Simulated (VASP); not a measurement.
# RuC2 (P1) in VASP: notebook

RuC2 is run at these levels: PBE; tasks: relaxation of cell and atoms, single point.

Program: VASP 6.6.1. These are calculated values, not measurements. Logs are shortened: lines on timing, memory, paths and dates and some standing lists are left out, and cuts for length are marked.

## Step 1: The cell of the first run

The typed cell holds 6 atoms: a = 2.431 Å, b = 2.464 Å, c = 18.060 Å, α = 89.79°, β = 88.79°, γ = 119.38°.

## Step 2: Relaxation of cell and atoms, PBE

File INCAR:

```
SYSTEM = RuC2
  PREC = Accurate
  ENCUT = 600
  EDIFF = 1E-6
  ISMEAR = 0
  SIGMA = 0.1
  LREAL = .False.
  LASPH = .True.
  NELM = 60
  ALGO = Normal
  ISIF = 3
  LWAVE = .False.
  LCHARG = .False.
  GGA = PE
  IBRION = 2
  NSW = 100
  EDIFFG = -0.015
```

File KPOINTS:

```
Automatic mesh
0
Gamma
  12 12 2
  0 0 0
```

File POSCAR:

```
RuC2
1.0
    2.4312775369      0.0039100213      0.0261004138
   -1.2122525907      2.1447055028      0.0043270549
    0.1882344007      0.1447112567     18.0580466407
Ru C
2 4
Direct
   -0.0141508178      0.0595416238      0.0067056651
    0.1288228321      0.0605929674      0.4986870913
    0.2683602621      0.5149332454      0.2303776873
    0.3410336024      0.7588366515      0.7404111026
    0.6609377315      0.3094663489      0.2668924436
    0.6149963898      0.2966291631      0.7569260101
```

Potentials or basis: VASP PAW PBE potentials, release 64 (Ru_pv, C).

Started as:

```console
$ cat potpaw_PBE.64/Ru_pv/POTCAR potpaw_PBE.64/C/POTCAR > POTCAR
$ mpirun -np 1 vasp_std > vasp.out
```

OUTCAR:

```text
SYSTEM = RuC2
   PREC = Accurate
   ENCUT = 600
   EDIFF = 1E-6
   ISMEAR = 0
   LREAL = .False.
   LASPH = .True.
   NELM = 60
   ISIF = 3
   GGA = PE
   IBRION = 2
   NSW = 100
   EDIFFG = -0.015

 ion  position               nearest neighbor table
   1  0.986  0.060  0.007-
   2  0.129  0.061  0.499-
   3  0.268  0.515  0.230-   5 1.45   5 1.45   5 1.84
   4  0.341  0.759  0.740-   6 1.20   6 1.58   6 1.61
   5  0.661  0.309  0.267-   3 1.45   3 1.45   3 1.84
   6  0.615  0.297  0.757-   4 1.20   4 1.58   4 1.61

  LATTYP: Found a triclinic cell.
 ALAT       =     2.4705255151
 B/A-ratio  =     0.9971977136
 C/A-ratio  =     7.3100266971
 COS(alpha) =     0.0036032243
 COS(beta)  =     0.0244269840
 COS(gamma) =     0.5143462258

  Lattice vectors:

 A1 = (   1.2190249462,   2.1486155241,   0.0304274687)
 A2 = (  -1.2122525907,   2.1447055028,   0.0043270549)
 A3 = (   0.1882344007,   0.1447112567,  18.0580466407)

Analysis of symmetry for initial positions (statically):
=====================================================================
 Subroutine PRICEL returns:
 Original cell was already a primitive cell.

 Routine SETGRP: Setting up the symmetry group for a
 triclinic supercell.

 Subroutine GETGRP returns: Found  1 space group operations
 (whereof  1 operations were pure point group operations)
 out of a pool of  2 trial point group operations.

The static configuration has the point symmetry C_1 .

Analysis of symmetry for dynamics (positions and initial velocities):
=====================================================================
 Subroutine PRICEL returns:
 Original cell was already a primitive cell.

 Routine SETGRP: Setting up the symmetry group for a
 triclinic supercell.

 Subroutine GETGRP returns: Found  1 space group operations
 (whereof  1 operations were pure point group operations)
 out of a pool of  2 trial point group operations.

The dynamic configuration has the point symmetry C_1 .

 Subroutine INISYM returns: Found  1 space group operations
 (whereof  1 operations are pure point group operations),
 and found     1 'primitive' translations

----------------------------------------------------------------------------------------

                                     Primitive cell

  volume of cell :      94.2304

[... 87 lines left out ...]
   PREC   = accura    normal or accurate (medium, high low for compatibility)
   ISTART =      0    job   : 0-new  1-cont  2-samecut
   ICHARG =      2    charge: 1-file 2-atom 10-const
   ISPIN  =      1    spin polarized calculation?
   LNONCOLLINEAR =      F non collinear calculations
   LSORBIT =      F    spin-orbit coupling
   LASPH  =      T    aspherical Exc in radial PAW
   ENCUT  =  600.0 eV  44.10 Ry    6.64 a.u.   4.86  4.92 36.07*2*pi/ulx,y,z
   NELM   =     60;   NELMIN=  2; NELMDL= -5     # of ELM steps
   EDIFF  = 0.1E-05   stopping-criterion for ELM
   LREAL  =      F    real-space projection
   EDIFFG = -.1E-01   stopping-criterion for IOM
   NSW    =    100    number of steps for IOM
   IBRION =      2    ionic relax: 0-MD 1-quasi-New 2-CG
   NFREE  =      1    steps in history (QN), initial steepest desc. (CG)
   ISIF   =      3    stress and relaxation
   ISYM   =      2    0-nonsym 1-usesym 2-fastsym
   POTIM  = 0.5000    time-step for ionic-motion
   TEBEG  =    0.0;   TEEND  =   0.0 temperature during run
   PSTRESS=    0.0 pullay stress
   NELECT =      44.0000    total number of electrons
   NUPDOWN=      -1.0000    fix difference up-down
   EMIN   =  10.00;   EMAX   =-10.00  energy-range for DOS
   EFERMI =   0.00;   METHOD = LEGACY
   ISMEAR =     0;   SIGMA  =   0.10  broadening in eV -4-tet -1-fermi 0-gaus
   EFERMI_NEDOS =   21; number of points for ismear=-14 and -15
   IALGO  =     38    algorithm
   IMIX   =      4    mixing-type and parameters
     AMIX     =   0.40;   BMIX     =  1.00
     AMIX_MAG =   1.60;   BMIX_MAG =  1.00
  volume/ion in A,a.u.               =      15.71       105.98
  Fermi-wavevector in a.u.,A,eV,Ry     =   1.270073  2.400090 21.947367  1.613086
  Thomas-Fermi vector in A             =   2.403080
   LORBIT       =      0    0 simple, 1 ext, 2 COOP (PROOUT), +10 PAW based schemes
   GGA     = PE    functional components
   LHFCALC =     F    Hartree Fock is set to
   AEXX    =    0.0000 exact exchange contribution
   IVDW    =     0    specifies the selected vdW correction
   LEPSILON=     F    determine dielectric tensor
   LRPA    =     F    only Hartree local field effects (RPA)
 conjugate gradient relaxation of ions
 non-spin polarized calculation
 Gauss-broadening in eV      SIGMA  =   0.10
  energy-cutoff  :      600.00
  volume of cell :       94.23
 maximum number of plane-waves:      3200
   NGX =  9   NGY =  9   NGZ = 73

--------------------------------------- Ionic step        1  -------------------------------------------

 number of electron      44.0000001 magnetization

 Free energy of the ion-electron system (eV)
  ---------------------------------------------------
  ext. energy  EPLUGINS =         0.00000000
  ---------------------------------------------------
  free energy    TOTEN  =       -44.16797413 eV

  energy without entropy =      -44.13167241  energy(sigma->0) =      -44.14982327

------------------------ aborting loop because EDIFF is reached ----------------------------------------

  FORCE on cell =-STRESS in cart. coord.  units (eV):
  Direction    XX          YY          ZZ          XY          YZ          ZX
  --------------------------------------------------------------------------------------
  -------------------------------------------------------------------------------------
  Total        7.9780241     16.7945012     -6.1604104      0.0182814      3.9077943      0.0785401
  in kB      135.6485048    285.5530345   -104.7440393      0.3108349     66.4433259      1.3353992
  external PRESSURE =     105.4858334 kB  Pullay stress =       0.0000000 kB
[... 1512 lines left out ...]
     25       5.7012      0.00000
     26       5.7416      0.00000

 [... further k-points ...]

[... ionic steps 4 to 36 ...]

--------------------------------------- Ionic step       37  -------------------------------------------

 number of electron      44.0000000 magnetization

------------------------ aborting loop because EDIFF is reached ----------------------------------------
[... 75 lines left out ...]
--------------------------------------- Ionic step       39  -------------------------------------------

 number of electron      44.0000000 magnetization

 Free energy of the ion-electron system (eV)
  ---------------------------------------------------
  ext. energy  EPLUGINS =         0.00000000
  ---------------------------------------------------
  free energy    TOTEN  =       -50.81570614 eV

  energy without entropy =      -50.77702111  energy(sigma->0) =      -50.79636363

 E-fermi :   3.7427     XC(G=0):  -9.5395

 val. band max:        3.7415900401   @ k =   0.5000   0.5000  -0.0000
 cond. band min:       3.7450522593   @ k =  -0.0000   0.5000   0.0000
 fundamental gap:      0.0034622192
 Fermi energy:         3.7427475774
[... 729 lines left out ...]
  FREE ENERGIE OF THE ION-ELECTRON SYSTEM (eV)
  ---------------------------------------------------
  free  energy   TOTEN  =       -50.8157061390 eV

  energy  without entropy=      -50.7770211143  energy(sigma->0) =      -50.79636363

 reached required accuracy - stopping structural energy minimisation
```

It took 2.1 h on 1 thread of Intel Xeon Platinum 8488C (Sapphire Rapids), shared host; peak memory 0.53 GiB.

What came out:

```yaml
Free_energy: -50.8157 eV
Relaxed_volume: 15.35 Å³/atom
Relaxed_cell: a = 2.488 Å, b = 2.489 Å, c = 17.238 Å, α = 86.71°, β = 88.51°, γ = 120.00°
Space_group_after_relaxing_to_0.1_Å: P1 (No. 1)
Pressure_after_relaxing: -0.1 GPa
Largest_force_after_relaxing: 0.015 eV/Å
Band_gap_on_the_k_mesh: zero (bands 22 and 23 overlap by 1.66 eV)
```

Forces on the atoms (eV/Å):
```
Ru  -0.001  0.000 -0.011
Ru   0.000  0.000  0.001
C    0.000  0.004  0.005
C   -0.001 -0.014  0.004
C    0.000 -0.005  0.001
C    0.001  0.014  0.000
```

Stress tensor (GPa, compression positive):
```
-0.08 -0.01  0.01
-0.01 -0.13  0.00
 0.01  0.00  0.02
```

Final structure:
```xyz
6
Lattice="2.4881 -0.0002 0.0310 -1.2451 2.1536 0.0741 0.2331 0.6842 17.2232" Properties=species:S:1:pos:R:3 pbc="T T T"
Ru    2.3785    0.1342    0.1261
Ru    0.3615    0.4726    8.5972
C     0.0789    1.4154    4.3427
C     0.0856    1.2899   12.9297
C     1.3232    0.6975    4.3285
C     1.3293    2.0074   12.9751
```

## Step 3: Single point, PBE

This run uses another cell than the first one, of 16.17 Å³/atom.

File INCAR:

```
SYSTEM = RuC2
PREC = Accurate
ENCUT = 700
EDIFF = 1E-6
ISMEAR = 0
SIGMA = 0.1
LREAL = .False.
LASPH = .True.
NELM = 120
ALGO = Normal
ISIF = 2
LWAVE = .False.
LCHARG = .True.
GGA = PE
LELF = .True.
LVHAR = .True.
NBANDS = 33
GGA_COMPAT = .False.
```

File KPOINTS:

```
regular mesh
0
Gamma
  12 12 2
  0 0 0
```

File POSCAR:

```
RuC2
1.0
    2.4873134695     -0.0001105365      0.0262529841
   -1.2437717465      2.1545103445      0.0059178988
    0.1929184658      0.1585498353     18.1070428247
Ru C
2 4
Direct
    0.0094899284      0.0625109525      0.0012684735
    0.1918920542      0.0847452262      0.4993328937
    0.2708706514      0.5669223848      0.2505064248
    0.2950898487      0.6927452535      0.7491916538
    0.6042217768      0.2336360014      0.2505080881
    0.6284357406      0.3594401817      0.7491924661
```

Potentials or basis: VASP PAW PBE potentials, release 64 (Ru_sv, C).

Started as:

```console
$ cat potpaw_PBE.64/Ru_sv/POTCAR potpaw_PBE.64/C/POTCAR > POTCAR
$ mpirun -np 1 vasp_std > vasp.out
```

Run time: 12 min. Hardware: 1 thread of Intel Xeon Platinum 8488C (Sapphire Rapids), shared host; peak memory 0.69 GiB.

The run converged. Its results:

* Free energy: -50.9329 eV
* Pressure: -0.2 GPa
* Largest force: 0.007 eV/Å
* Band gap on the k mesh: zero (bands 24 and 25 overlap by 1.67 eV)

Forces on the atoms (eV/Å):
```
Ru   0.000  0.000 -0.001
Ru   0.001  0.000  0.000
C   -0.001  0.007  0.000
C    0.000  0.005  0.001
C    0.000 -0.007  0.000
C    0.000 -0.005  0.000
```

Levels at points of the mesh, in eV from the Fermi level:
```csv
k point,band 20,band 21,band 22,band 23,band 24,band 25,band 26,band 27,band 28,band 29
"(0.00, 0.00, 0.00)",-2.39,-2.22,-2.22,-2.21,-2.21,0.65,0.93,1.34,1.34,1.34
"(0.50, 0.00, 0.00)",-1.81,0.00,0.01,0.29,0.29,2.15,2.17,3.31,3.31,4.16
"(0.00, 0.50, 0.00)",-1.82,0.00,0.00,0.29,0.29,2.15,2.17,3.31,3.31,4.16
"(0.50, 0.50, 0.00)",-1.81,0.00,0.00,0.29,0.29,2.15,2.17,3.31,3.31,4.16
"(0.00, 0.00, 0.50)",-2.43,-2.22,-2.22,-2.21,-2.21,0.78,0.79,1.34,1.34,1.34
"(0.50, 0.00, 0.50)",-1.82,0.00,0.00,0.29,0.29,2.16,2.17,3.31,3.31,4.17
"(0.00, 0.50, 0.50)",-1.82,0.00,0.00,0.29,0.29,2.16,2.16,3.31,3.31,4.17
"(0.50, 0.50, 0.50)",-1.81,0.00,0.00,0.29,0.29,2.16,2.16,3.31,3.31,4.17
```
